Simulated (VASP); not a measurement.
# InP (F-43m) in VASP: further runs, part 2 of 2

VASP 6.6.1. The steps go on from the part before.

## (5) Relaxation of cell and atoms, PBE

The input, INCAR:

```
SYSTEM = InP
PREC = Accurate
ENCUT = 500
EDIFF = 1E-7
ISMEAR = 0
SIGMA = 0.02
LREAL = .False.
LASPH = .True.
NELM = 120
ALGO = Normal
ISIF = 3
LWAVE = .False.
LCHARG = .False.
GGA = PE
IBRION = 2
NSW = 100
EDIFFG = -0.002
GGA_COMPAT = .False.
NELMIN = 4
```

The input, KPOINTS:

```
Automatic mesh
0
Gamma
  10 10 10
  0 0 0
```

The input, POSCAR:

```
InP
1.0
    0.0000000000      2.9795528667      2.9795528667
    2.9795528667      0.0000000000      2.9795528667
    2.9795528667      2.9795528667      0.0000000000
In P
1 1
Direct
    0.0000000000      0.0000000000      0.0000000000
    0.2500000000      0.2500000000      0.2500000000
```

Potentials or basis: VASP PAW PBE potentials, release 64 (In_d, P).

Launch:

```
$ cat potpaw_PBE.64/In_d/POTCAR potpaw_PBE.64/P/POTCAR > POTCAR
$ mpirun -np 1 vasp_std > vasp.out
```

OUTCAR:

```text
SYSTEM = InP
   PREC = Accurate
   ENCUT = 500
   EDIFF = 1E-7
   ISMEAR = 0
   LREAL = .False.
   LASPH = .True.
   NELM = 120
   ISIF = 3
   GGA = PE
   IBRION = 2
   NSW = 100
   EDIFFG = -0.002
   NELMIN = 4

 ion  position               nearest neighbor table
   1  0.000  0.000  0.000-   2 2.58   2 2.58   2 2.58   2 2.58
   2  0.250  0.250  0.250-   1 2.58   1 2.58   1 2.58   1 2.58

  LATTYP: Found a face centered cubic cell.
 ALAT       =     5.9591057334

  Lattice vectors:

 A1 = (   0.0000000000,   2.9795528667,   2.9795528667)
 A2 = (   2.9795528667,   0.0000000000,   2.9795528667)
 A3 = (   2.9795528667,   2.9795528667,   0.0000000000)

Analysis of symmetry for initial positions (statically):
=====================================================================
 Subroutine PRICEL returns:
 Original cell was already a primitive cell.

 Routine SETGRP: Setting up the symmetry group for a
 face centered cubic supercell.

 Subroutine GETGRP returns: Found 24 space group operations
 (whereof 24 operations were pure point group operations)
 out of a pool of 48 trial point group operations.

The static configuration has the point symmetry T_d .

Analysis of symmetry for dynamics (positions and initial velocities):
=====================================================================
 Subroutine PRICEL returns:
 Original cell was already a primitive cell.

 Routine SETGRP: Setting up the symmetry group for a
 face centered cubic supercell.

 Subroutine GETGRP returns: Found 24 space group operations
 (whereof 24 operations were pure point group operations)
 out of a pool of 48 trial point group operations.

The dynamic configuration has the point symmetry T_d .

 Subroutine INISYM returns: Found 24 space group operations
 (whereof 24 operations are pure point group operations),
 and found     1 'primitive' translations

[... 172 lines left out ...]
  ---------------------------------------------------
  free  energy   TOTEN  =        -8.4080521575 eV

  energy  without entropy=       -8.4080521575  energy(sigma->0) =       -8.40805216

--------------------------------------- Ionic step        2  -------------------------------------------

 number of electron      18.0000005 magnetization

 Free energy of the ion-electron system (eV)
  ---------------------------------------------------
  ext. energy  EPLUGINS =         0.00000000
  ---------------------------------------------------
  free energy    TOTEN  =        -8.40805558 eV

  energy without entropy =       -8.40805558  energy(sigma->0) =       -8.40805558

 E-fermi :   4.7658     XC(G=0):  -9.0670

 val. band max:        4.6656559842   @ k =   0.0000   0.0000   0.0000
 cond. band min:       5.1098120020   @ k =   0.0000   0.0000   0.0000
 fundamental gap:      0.4441560178
 Fermi energy:         4.7657766347

 k-point     1 :       0.0000    0.0000    0.0000
  band No.  band energies     occupation
      1      -9.4305      2.00000
      2      -9.4305      2.00000
      3      -9.4305      2.00000
      4      -9.3015      2.00000
      5      -9.3015      2.00000
      6      -6.5266      2.00000
      7       4.6657      2.00000
      8       4.6657      2.00000
      9       4.6657      2.00000
     10       5.1098      0.00000
     11       8.7554      0.00000
     12       8.7554      0.00000
     13       8.7554      0.00000
[... 354 lines left out ...]
  band No.  band energies     occupation
      1      -9.5552      2.00000
      2      -9.3660      2.00000
      3      -9.3632      2.00000
      4      -9.3299      2.00000
      5      -9.2791      2.00000
      6      -4.9909      2.00000
      7       0.0520      2.00000
      8       2.6325      2.00000
      9       2.8807      2.00000
     10       6.9636      0.00000
     11       7.6511      0.00000
     12      11.3758      0.00000
     13      12.0125      0.00000

 [... further k-points ...]

------------------------ aborting loop because EDIFF is reached ----------------------------------------

  FORCE on cell =-STRESS in cart. coord.  units (eV):
  Direction    XX          YY          ZZ          XY          YZ          ZX
  --------------------------------------------------------------------------------------
  -------------------------------------------------------------------------------------
  Total        0.0031130      0.0031130      0.0031130      0.0000000     -0.0000000     -0.0000000
  in kB        0.0943433      0.0943433      0.0943433      0.0000000     -0.0000000     -0.0000000
  external PRESSURE =       0.0943433 kB  Pullay stress =       0.0000000 kB

 VOLUME and BASIS-vectors are now :
 -----------------------------------------------------------------------------
  energy-cutoff  :      500.00
  volume of cell :       52.87
      direct lattice vectors                 reciprocal lattice vectors
    -0.000000000  2.978868992  2.978868992    -0.167848939  0.167848939  0.167848939
     2.978868992 -0.000000000  2.978868992     0.167848939 -0.167848939  0.167848939
     2.978868992  2.978868992 -0.000000000     0.167848939  0.167848939 -0.167848939

 POSITION                                       TOTAL-FORCE (eV/Angst)
 -----------------------------------------------------------------------------------
      2.97887     -0.00000      2.97887         0.000000      0.000000      0.000000
      1.48943      1.48943      1.48943        -0.000000     -0.000000     -0.000000
 -----------------------------------------------------------------------------------
    total drift:                               -0.000000     -0.000000     -0.000000

  FREE ENERGIE OF THE ION-ELECTRON SYSTEM (eV)
  ---------------------------------------------------
  free  energy   TOTEN  =        -8.4080555801 eV

  energy  without entropy=       -8.4080555801  energy(sigma->0) =       -8.40805558

 reached required accuracy - stopping structural energy minimisation
```

OSZICAR:

```text
N       E                     dE             d eps       ncg     rms          rms(c)
DAV:   1     0.112591990347E+03    0.11259E+03   -0.84405E+03  1246   0.146E+03
DAV:   2    -0.409971557956E+00   -0.11300E+03   -0.10970E+03  1257   0.323E+02
DAV:   3    -0.857333010828E+01   -0.81634E+01   -0.81074E+01  1597   0.910E+01
[... 17 lines left out ...]
DAV:   4    -0.840805434252E+01   -0.37502E-06   -0.14262E-06  1282   0.129E-02    0.887E-03
DAV:   5    -0.840805518372E+01   -0.84120E-06   -0.17242E-07  1352   0.456E-03    0.312E-03
DAV:   6    -0.840805574682E+01   -0.56309E-06   -0.62740E-08   799   0.323E-03    0.878E-04
DAV:   7    -0.840805562956E+01    0.11725E-06   -0.23016E-08   646   0.320E-03    0.297E-04
DAV:   8    -0.840805558008E+01    0.49482E-07   -0.86394E-09   651   0.145E-03
   2 F= -.84080556E+01 E0= -.84080556E+01  d E =-.342263E-05
```

It took 33 s on 1 thread of Intel Xeon 8481C, shared host; peak memory 0.19 GiB.

What came out:

```yaml
Free_energy: -8.4081 eV
Relaxed_volume: 26.43 Å³/atom
Relaxed_cell: a = 4.213 Å, b = 4.213 Å, c = 4.213 Å, α = 60.00°, β = 60.00°, γ = 60.00°
Space_group_after_relaxing_to_0.1_Å: F-43m (No. 216)
Energy_gained_by_relaxing: 0.0 meV/atom
Ionic_steps: 2
Pressure_after_relaxing: 0.0 GPa
Band_gap_on_the_k_mesh: 0.44 eV
```

Final structure:
```xyz
2
Lattice="0.0000 2.9789 2.9789 2.9789 0.0000 2.9789 2.9789 2.9789 0.0000" Properties=species:S:1:pos:R:3 pbc="T T T"
In    2.9789    0.0000    2.9789
P     1.4894    1.4894    1.4894
```

Levels at points of the mesh, in eV from the valence-band top:
```tsv
k point	band 6	band 7	band 8	band 9	band 10	band 11	band 12	band 13
(0.00, 0.00, 0.00)	-11.19	0.00	0.00	0.00	0.44	4.09	4.09	4.09
(0.50, 0.00, 0.00)	-9.63	-5.48	-0.90	-0.90	1.38	4.80	4.80	6.99
(0.50, 0.50, 0.00)	-9.03	-5.54	-2.16	-2.16	1.85	2.26	8.91	9.27
```

Caveat: semilocal functionals underestimate gaps, and a narrow one can read as zero; spin-orbit coupling is left out, which moves the levels of the heavy elements.

## (6) Overview

```tsv
task	cell	k mesh	gap on the mesh (eV)	pressure (GPa)	relaxed volume (Å³/atom)
single point	a = 4.214 Å, angles 60.0°, 2 atoms	8 × 8 × 8	0.44	0.0	-
single point	a = 4.214 Å, angles 60.0°, 2 atoms	10 × 10 × 10	0.44	0.0	-
relaxation of cell and atoms	relaxed from a = 4.150 Å, angles 60.0°, 2 atoms	8 × 8 × 8	0.44	0.0	26.43
relaxation of cell and atoms	relaxed from a = 4.214 Å, angles 60.0°, 2 atoms	10 × 10 × 10	0.44	0.0	26.43
```

Alike in all rows: level PBE; potentials or basis VASP PAW PBE potentials, release 64 (In_d, P); no spin polarisation; cutoff (eV) 500; smearing gaussian 0.02 eV.

Caveats: semilocal functionals underestimate gaps, and a narrow one can read as zero; spin-orbit coupling is left out, which moves the levels of the heavy elements.

Absolute energies hang on the potentials; compare differences alone.
